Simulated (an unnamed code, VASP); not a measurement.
One calculation of K, two programs

```xyz
1
Lattice="0.0000 3.1803 3.1803 3.1803 0.0000 3.1803 3.1803 3.1803 0.0000" Properties=species:S:1:pos:R:3 pbc="T T T"
K     0.0000    0.0000    0.0000
```

Alike in both runs: functional LDA; k mesh 12 × 12 × 12; occupations fermi-dirac, width 0.08 eV; no spin polarisation.

The unnamed code relaxed the structure, and its values are those at the end. VASP's run is a single point on that final structure, the one shown.

|  | VASP | unnamed code |
| --- | --- | --- |
| version | VASP 6.6.1 | unnamed code |
| potentials or method | VASP PAW LDA potentials, release 64 (K_sv) | PAW with the unnamed code's default frozen-core files, scalar-relativistic |
| plane-wave cutoff (eV) | 520 | 420 |
| valence electrons in the cell | 9 | 9 |

|  | VASP | unnamed code | unnamed code less VASP |
| --- | --- | --- | --- |
| pressure (GPa) | 0.0 | 0.0 | +0.02 |

LDA's correlation is that of Perdew and Zunger in VASP and of Perdew and Wang (1992) in the unnamed code.

Cost of the runs:

- unnamed code: 4.4 s of wall time on 1 thread of an Arm Neoverse V1, started by `dft run input.yaml --threads 1 --pin off --max-ram 2048MiB --backend cpu --events-out ev --progress --plain --runs-dir out`.

Each run was timed once on a host shared with other jobs, which can slow it. The unnamed code's time covers its whole relaxation, of 2 steps. The unnamed code was a development build. These times show the scale of the cost.
